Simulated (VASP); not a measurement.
# HBr (Cmc2_1) in VASP: notebook

HBr is run at these levels: LDA; tasks: single point, relaxation of cell and atoms.

Program: VASP 6.6.1. These are calculated values, not measurements. Logs are shortened: lines on timing, memory, paths and dates and some standing lists are left out, and cuts for length are marked.

**1. The cell of the first run**

It takes space group Cmc2_1 (No. 36, orthorhombic). The conventional cell has a = 5.967 Å, b = 4.984 Å, c = 5.036 Å, α = 90.00°, β = 90.00°, γ = 90.00°. H (site symmetry m) has 2 Br at 1.52 to 2.01 Å within 2.1 Å. Within 2.1 Å of Br (site symmetry m) lie 2 H at 1.52 to 2.01 Å.

**2. Single point, LDA**

Contents of INCAR:

```
ALGO     = Normal         # electronic algorithm
EDIFF    = 1E-6           # SCF threshold, eV
ENCUT    = 500            # plane-wave cutoff, eV
GGA      = CA             # functional
GGA_COMPAT= F            
ISIF     = 2              # what is computed and relaxed
ISMEAR   = 0              # smearing method
LASPH    = T              # aspherical terms in the spheres
LCHARG   = F              # write CHGCAR
LREAL    = F              # projectors in reciprocal space
LWAVE    = F              # write WAVECAR
NBANDS   = 16             # bands
NELM     = 120            # most SCF steps
PREC     = Accurate       # precision mode
SIGMA    = 0.05           # smearing width, eV
```

Contents of KPOINTS:

```
k-points
0
Gamma
  6 6 4
```

Contents of POSCAR:

```
HBr
1.0
    2.9833872501     -2.4919283607      0.0000000000
    2.9833872501      2.4919283607      0.0000000000
    0.0000000000      0.0000000000      5.0364775974
H Br
2 2
Direct
    0.9668119469      0.0331880531      0.8034208753
    0.0331880531      0.9668119469      0.3034208753
    0.7510878920      0.2489121080      0.0175791247
    0.2489121080      0.7510878920      0.5175791247
```

Potentials or basis: VASP PAW LDA potentials, release 64 (H, Br).

The run is started by

```
$ cat potpaw_LDA.64/H/POTCAR potpaw_LDA.64/Br/POTCAR > POTCAR
$ mpirun -np 1 vasp_std > vasp.out
```

OUTCAR:

```text
EDIFF = 1E-6
   ENCUT = 500
   GGA = CA
   ISIF = 2
   ISMEAR = 0
   LASPH = T
   LREAL = F
   NELM = 120
   PREC = Accurate

 ion  position               nearest neighbor table
   1  0.967  0.033  0.803-   3 1.52
   2  0.033  0.967  0.303-   4 1.52
   3  0.751  0.249  0.018-   1 1.52
   4  0.249  0.751  0.518-   2 1.52

  LATTYP: Found a base centered orthorhombic cell.
 ALAT       =     4.9838567214
 B/A-ratio  =     1.1972203122
 C/A-ratio  =     1.0105582642

  Lattice vectors:

 A1 = (  -2.9833872501,  -2.4919283607,   0.0000000000)
 A2 = (   2.9833872501,  -2.4919283607,   0.0000000000)
 A3 = (   0.0000000000,   0.0000000000,   5.0364775974)

Analysis of symmetry for initial positions (statically):
=====================================================================
 Subroutine PRICEL returns:
 Original cell was already a primitive cell.

 Routine SETGRP: Setting up the symmetry group for a
 base centered orthorhombic supercell.

 Subroutine GETGRP returns: Found  4 space group operations
 (whereof  2 operations were pure point group operations)
 out of a pool of  8 trial point group operations.

The static configuration has the point symmetry C_1h.
 The point group associated with its full space group is C_2v.

Analysis of symmetry for dynamics (positions and initial velocities):
=====================================================================
 Subroutine PRICEL returns:
 Original cell was already a primitive cell.

 Routine SETGRP: Setting up the symmetry group for a
 base centered orthorhombic supercell.

 Subroutine GETGRP returns: Found  4 space group operations
 (whereof  2 operations were pure point group operations)
 out of a pool of  8 trial point group operations.

The dynamic configuration has the point symmetry C_1h.
 The point group associated with its full space group is C_2v.

 Subroutine INISYM returns: Found  4 space group operations
 (whereof  2 operations are pure point group operations),
 and found     1 'primitive' translations

----------------------------------------------------------------------------------------

                                     Primitive cell

  volume of cell :      74.8863

  direct lattice vectors                    reciprocal lattice vectors
     2.983387250 -2.491928361  0.000000000     0.167594736 -0.200647823  0.000000000
     2.983387250  2.491928361  0.000000000     0.167594736  0.200647823  0.000000000
     0.000000000  0.000000000  5.036477597     0.000000000  0.000000000  0.198551464

  length of vectors
     3.887197762  3.887197762  5.036477597     0.261433633  0.261433633  0.198551464

  position of ions in fractional coordinates (direct lattice)
     0.966811947  0.033188053  0.803420875
     0.033188053  0.966811947  0.303420875
     0.751087892  0.248912108  0.017579125
     0.248912108  0.751087892  0.517579125

  ion indices of the primitive-cell ions
   primitive index   ion index
                 1           1
                 2           2
                 3           3
                 4           4

----------------------------------------------------------------------------------------

 KPOINTS: k-points

Automatic generation of k-mesh.
 Grid dimensions read from file:
 generate k-points for:    6    6    4

 Generating k-lattice:

  Cartesian coordinates                     Fractional coordinates (reciprocal lattice)
     0.027932456 -0.033441304  0.000000000     0.166666667  0.000000000  0.000000000
     0.027932456  0.033441304  0.000000000     0.000000000  0.166666667  0.000000000
     0.000000000  0.000000000  0.049637866     0.000000000  0.000000000  0.250000000

  Length of vectors
     0.043572272  0.043572272  0.049637866

  Shift w.r.t. Gamma in fractional coordinates (k-lattice)
     0.000000000  0.000000000  0.000000000

 Subroutine IBZKPT returns following result:
 ===========================================

 Found     39 irreducible k-points:

 Following reciprocal coordinates:
            Coordinates               Weight
  0.000000  0.000000  0.000000      1.000000
  0.166667 -0.000000  0.000000      4.000000
  0.333333 -0.000000  0.000000      4.000000
  0.500000 -0.000000  0.000000      2.000000
  0.166667  0.166667  0.000000      2.000000
  0.333333  0.166667  0.000000      4.000000
[... 16 lines left out ...]
  0.333333  0.333333  0.250000      4.000000
  0.500000  0.333333  0.250000      8.000000
 [... further k-points ...]
   k-points           NKPTS =     39   k-points in BZ     NKDIM =     39   number of bands    NBANDS=     16
   number of dos      NEDOS =    301   number of ions     NIONS =      4
   total plane-waves  NPLWV =  31360
   dimension x,y,z NGX =    28 NGY =   28 NGZ =   40
   dimension x,y,z NGXF=    56 NGYF=   56 NGZF=   80
   ions per type =               2   2
   NGX,Y,Z   is equivalent  to a cutoff of  11.97, 11.97, 13.20 a.u.
   NGXF,Y,Z  is equivalent  to a cutoff of  23.95, 23.95, 26.41 a.u.
 SYSTEM =  unknown system
   PREC   = accura    normal or accurate (medium, high low for compatibility)
   ISTART =      0    job   : 0-new  1-cont  2-samecut
   ICHARG =      2    charge: 1-file 2-atom 10-const
   ISPIN  =      1    spin polarized calculation?
   LNONCOLLINEAR =      F non collinear calculations
   LSORBIT =      F    spin-orbit coupling
   LASPH  =      T    aspherical Exc in radial PAW
   ENCUT  =  500.0 eV  36.75 Ry    6.06 a.u.   7.09  7.09  9.18*2*pi/ulx,y,z
   NELM   =    120;   NELMIN=  2; NELMDL= -5     # of ELM steps
   EDIFF  = 0.1E-05   stopping-criterion for ELM
   LREAL  =      F    real-space projection
   EDIFFG = 0.1E-04   stopping-criterion for IOM
   NSW    =      0    number of steps for IOM
   IBRION =     -1    ionic relax: 0-MD 1-quasi-New 2-CG
   NFREE  =      0    steps in history (QN), initial steepest desc. (CG)
   ISIF   =      2    stress and relaxation
   ISYM   =      2    0-nonsym 1-usesym 2-fastsym
   POTIM  = 0.5000    time-step for ionic-motion
   TEBEG  =    0.0;   TEEND  =   0.0 temperature during run
   PSTRESS=    0.0 pullay stress
   NELECT =      16.0000    total number of electrons
   NUPDOWN=      -1.0000    fix difference up-down
   EMIN   =  10.00;   EMAX   =-10.00  energy-range for DOS
   EFERMI =   0.00;   METHOD = LEGACY
   ISMEAR =     0;   SIGMA  =   0.05  broadening in eV -4-tet -1-fermi 0-gaus
   EFERMI_NEDOS =   21; number of points for ismear=-14 and -15
   IALGO  =     38    algorithm
   IMIX   =      4    mixing-type and parameters
     AMIX     =   0.40;   BMIX     =  1.00
     AMIX_MAG =   1.60;   BMIX_MAG =  1.00
  volume/ion in A,a.u.               =      18.72       126.34
  Fermi-wavevector in a.u.,A,eV,Ry     =   0.978695  1.849466 13.032263  0.957844
  Thomas-Fermi vector in A             =   2.109491
   LORBIT       =      0    0 simple, 1 ext, 2 COOP (PROOUT), +10 PAW based schemes
   GGA     = CA    functional components
   LHFCALC =     F    Hartree Fock is set to
   AEXX    =    0.0000 exact exchange contribution
   IVDW    =     0    specifies the selected vdW correction
   LEPSILON=     F    determine dielectric tensor
   LRPA    =     F    only Hartree local field effects (RPA)
 non-spin polarized calculation
 Gauss-broadening in eV      SIGMA  =   0.05
  energy-cutoff  :      500.00
  volume of cell :       74.89
 maximum number of plane-waves:      1924
   NGX = 15   NGY = 15   NGZ = 19

 number of electron      16.0000003 magnetization

 Free energy of the ion-electron system (eV)
  ---------------------------------------------------
  ext. energy  EPLUGINS =         0.00000000
  ---------------------------------------------------
  free energy    TOTEN  =       -12.18493487 eV

  energy without entropy =      -12.18493487  energy(sigma->0) =      -12.18493487

 E-fermi :  -0.2187     XC(G=0):  -8.5387

 val. band max:       -0.5057111062   @ k =   0.0000   0.0000   0.0000
 cond. band min:       3.8013277206   @ k =   0.5000   0.5000   0.0000
 fundamental gap:      4.3070388268
 Fermi energy:        -0.2187175775

 k-point     1 :       0.0000    0.0000    0.0000
  band No.  band energies     occupation
      1     -15.3501      2.00000
      2     -14.0257      2.00000
      3      -6.0113      2.00000
      4      -4.6679      2.00000
      5      -1.1951      2.00000
      6      -1.0210      2.00000
[... 8 lines left out ...]
     15      11.6005      0.00000
     16      13.3533      0.00000

 k-point     2 :       0.1667   -0.0000    0.0000
  band No.  band energies     occupation
      1     -15.2580      2.00000
      2     -14.0645      2.00000
      3      -5.9077      2.00000
      4      -4.7025      2.00000
      5      -1.5383      2.00000
      6      -1.4138      2.00000
[... 8 lines left out ...]
     15      11.5157      0.00000
     16      12.0696      0.00000

 k-point     3 :       0.3333   -0.0000    0.0000
  band No.  band energies     occupation
      1     -15.0317      2.00000
      2     -14.1843      2.00000
      3      -5.6837      2.00000
      4      -4.7449      2.00000
      5      -2.4476      2.00000
      6      -1.9527      2.00000
[... 8 lines left out ...]
     15      10.5635      0.00000
     16      11.0367      0.00000

 k-point     4 :       0.5000   -0.0000    0.0000
  band No.  band energies     occupation
      1     -14.8728      2.00000
      2     -14.2903      2.00000
      3      -5.5648      2.00000
      4      -4.7341      2.00000
      5      -2.8561      2.00000
      6      -2.2587      2.00000
[... 8 lines left out ...]
     15       9.8357      0.00000
     16      10.7170      0.00000
[... 324 lines left out ...]
 k-point    22 :      -0.1667    0.1667    0.2500
  band No.  band energies     occupation
      1     -14.9872      2.00000
      2     -14.3077      2.00000
      3      -5.7862      2.00000
      4      -4.8578      2.00000
      5      -2.0763      2.00000
      6      -1.7562      2.00000
[... 8 lines left out ...]
     15      11.9033      0.00000
     16      12.2578      0.00000

 k-point    23 :       0.3333    0.3333    0.2500
  band No.  band energies     occupation
      1     -14.8432      2.00000
      2     -14.1683      2.00000
      3      -5.4344      2.00000
      4      -5.2112      2.00000
      5      -2.8248      2.00000
      6      -1.9322      2.00000
[... 8 lines left out ...]
     15      11.4310      0.00000
     16      11.9502      0.00000

 k-point    24 :       0.5000    0.3333    0.2500
  band No.  band energies     occupation
      1     -14.7374      2.00000
      2     -14.1968      2.00000
      3      -5.5736      2.00000
      4      -5.1744      2.00000
      5      -3.0024      2.00000
      6      -2.2014      2.00000
[... 8 lines left out ...]
     15      11.8118      0.00000
     16      12.9541      0.00000

 [... further k-points ...]

------------------------ aborting loop because EDIFF is reached ----------------------------------------

  FORCE on cell =-STRESS in cart. coord.  units (eV):
  Direction    XX          YY          ZZ          XY          YZ          ZX
  --------------------------------------------------------------------------------------
  -------------------------------------------------------------------------------------
  Total       -0.0328643      0.0176911      0.0257901      0.0000000      0.0000000      0.0000000
  in kB       -0.7031261      0.3784982      0.5517741      0.0000000      0.0000000      0.0000000
  external PRESSURE =       0.0757154 kB  Pullay stress =       0.0000000 kB

 VOLUME and BASIS-vectors are now :
 -----------------------------------------------------------------------------
  energy-cutoff  :      500.00
  volume of cell :       74.89
      direct lattice vectors                 reciprocal lattice vectors
     2.983387250 -2.491928361  0.000000000     0.167594736 -0.200647823  0.000000000
     2.983387250  2.491928361  0.000000000     0.167594736  0.200647823  0.000000000
     0.000000000  0.000000000  5.036477597     0.000000000  0.000000000  0.198551464

 POSITION                                       TOTAL-FORCE (eV/Angst)
 -----------------------------------------------------------------------------------
      2.98339     -2.32652      4.04641         0.000000     -0.015199     -0.015723
      2.98339      2.32652      1.52817         0.000000      0.015199     -0.015723
      2.98339     -1.25139      0.08854         0.000000      0.020866      0.015723
      2.98339      1.25139      2.60678         0.000000     -0.020866      0.015723
 -----------------------------------------------------------------------------------
    total drift:                               -0.000000     -0.000000     -0.000326

  FREE ENERGIE OF THE ION-ELECTRON SYSTEM (eV)
  ---------------------------------------------------
  free  energy   TOTEN  =       -12.1849348690 eV

  energy  without entropy=      -12.1849348690  energy(sigma->0) =      -12.18493487
```

Wall time 35 s (1 thread of Intel Xeon (Emerald Rapids), shared host); peak memory 0.18 GiB.

Results:

| Item | Value |
| --- | --- |
| Free energy | -12.1849 eV |
| Pressure | 0.0 GPa |
| Largest force | 0.026 eV/Å |
| Band gap on the k mesh | 4.31 eV (least direct gap 4.41 eV) |

Forces on the atoms (eV/Å):
```
H    0.000 -0.015 -0.016
H    0.000  0.015 -0.016
Br   0.000  0.021  0.016
Br   0.000 -0.021  0.016
```

Levels at points of the mesh, in eV from the valence-band top:
```csv
k point,band 4,band 5,band 6,band 7,band 8,band 9,band 10,band 11,band 12,band 13
"(0.00, 0.00, 0.00)",-4.16,-0.69,-0.52,-0.46,0.00,4.41,5.09,5.82,7.34,9.39
"(0.50, 0.00, 0.00)",-4.23,-2.35,-1.75,-0.88,-0.68,6.60,7.33,8.29,8.67,8.97
"(0.50, 0.50, 0.00)",-4.88,-2.92,-1.10,-1.00,-0.74,4.31,4.62,5.84,7.24,12.63
"(0.00, 0.00, 0.50)",-4.45,-1.50,-1.50,-0.34,-0.34,7.12,7.12,7.60,7.60,8.70
"(0.50, 0.00, 0.50)",-5.29,-1.09,-1.09,-0.39,-0.39,5.07,5.07,7.66,7.66,11.09
"(0.50, 0.50, 0.50)",-4.76,-2.01,-2.01,-1.80,-1.80,6.60,6.60,8.34,8.34,9.76
```

A k mesh can miss the band edges. Expect the measured gap to be larger: semilocal functionals such as LDA lack the derivative discontinuity.

**3. Relaxation of cell and atoms, LDA**

This run uses another cell than the first one, of 18.55 Å³/atom.

Contents of INCAR:

```
PREC     = Accurate       # precision mode
ENCUT    = 500            # plane-wave cutoff, eV
EDIFF    = 1E-7           # SCF threshold, eV
ISMEAR   = 0              # smearing method
SIGMA    = 0.02           # smearing width, eV
LREAL    = F              # projectors in reciprocal space
LASPH    = T              # aspherical terms in the spheres
NELM     = 120            # most SCF steps
ALGO     = Normal         # electronic algorithm
ISIF     = 3              # what is computed and relaxed
LWAVE    = F              # write WAVECAR
LCHARG   = F              # write CHGCAR
IBRION   = 2              # ionic algorithm
NSW      = 100            # ionic steps
EDIFFG   = -0.005         # ionic threshold
GGA_COMPAT= F            
NELMIN   = 4
```

Contents of KPOINTS:

```
regular mesh
0
Gamma
  6 6 6
```

Contents of POSCAR:

```
HBr
1.0
    2.9349670110     -2.4981507433      0.0000000000
    2.9349670110      2.4981507433      0.0000000000
    0.0000000000      0.0000000000      5.0599432294
H Br
2 2
Direct
    0.9647567166      0.0352432834      0.8035841167
    0.0352432834      0.9647567166      0.3035841167
    0.7519430048      0.2480569952      0.0174158833
    0.2480569952      0.7519430048      0.5174158833
```

Potentials or basis: VASP PAW LDA potentials, release 64 (H, Br).

The run is started by

```
$ cat potpaw_LDA.64/H/POTCAR potpaw_LDA.64/Br/POTCAR > POTCAR
$ mpirun -np 1 vasp_std > vasp.out
```

It took 2.9 min on 1 thread of Intel Xeon 8481C, shared host; peak memory 0.18 GiB.

It converged, with:

| Property | Result |
| --- | --- |
| Free energy | -12.1848 eV |
| Relaxed volume | 18.61 Å³/atom |
| Relaxed cell | a = 3.877 Å, b = 3.877 Å, c = 5.030 Å, α = 90.00°, β = 90.00°, γ = 79.98° |
| Space group after relaxing (to 0.1 Å) | Cmc2_1 (No. 36) |
| Energy gained by relaxing | 0.3 meV/atom |
| Ionic steps | 11 |
| Pressure after relaxing | 0.0 GPa |
| Band gap on the k mesh | 4.27 eV (least direct gap 4.40 eV) |

Forces in eV/Å, atoms in the order of the input:
```
H    0.000  0.000  0.002
H    0.000  0.000  0.002
Br   0.000  0.001 -0.002
Br   0.000 -0.001 -0.002
```

Step by step:
| step | energy change (eV) | largest force (eV/Å) | pressure (GPa) | volume (Å³) |
| --- | --- | --- | --- | --- |
| 1 | 0.0000 | 0.0641 | 0.17 | 74.20 |
| 2 | -0.0002 | 0.0430 | -0.16 | 74.41 |
| 3 | -0.0003 | 0.0128 | -0.03 | 74.33 |
| 4 | -0.0004 | 0.0118 | -0.03 | 74.32 |
| 5 | -0.0007 | 0.0092 | -0.01 | 74.28 |
| 6 | -0.0009 | 0.0058 | 0.03 | 74.22 |
| 7 | -0.0009 | 0.0068 | 0.04 | 74.19 |
| 8 | -0.0009 | 0.0243 | -0.06 | 74.33 |
| 9 | -0.0010 | 0.0102 | 0.00 | 74.26 |
| 10 | -0.0010 | 0.0075 | -0.01 | 74.32 |
| 11 | -0.0010 | 0.0021 | -0.01 | 74.45 |

Final structure:
```
H Br
1.0
     2.97056   -2.49163    0.00000
     2.97056    2.49163    0.00000
     0.00000    0.00000    5.02952
H Br
2 2
Cartesian
  2.9706 -2.3289 4.0378
  2.9706 2.3289 1.5230
  2.9706 -1.2523 0.0914
  2.9706 1.2523 2.6062
```

Levels at points of the mesh, in eV from the valence-band top:
```csv
k point,band 6,band 7,band 8,band 9,band 10,band 11
"(0.00, 0.00, 0.00)",-0.52,-0.47,0.00,4.40,5.05,5.80
"(0.50, 0.00, 0.00)",-1.77,-0.90,-0.68,6.57,7.31,8.27
"(0.50, 0.50, 0.00)",-1.13,-1.02,-0.76,4.27,4.59,5.81
"(0.00, 0.00, 0.50)",-1.52,-0.36,-0.36,7.11,7.11,7.59
"(0.50, 0.00, 0.50)",-1.10,-0.41,-0.41,5.04,5.04,7.66
"(0.50, 0.50, 0.50)",-2.04,-1.83,-1.83,6.58,6.58,8.32
```

A k mesh can miss the band edges. As with any semilocal functional, this LDA gap is likely too small.

(Part 1 of 2 ends here.)
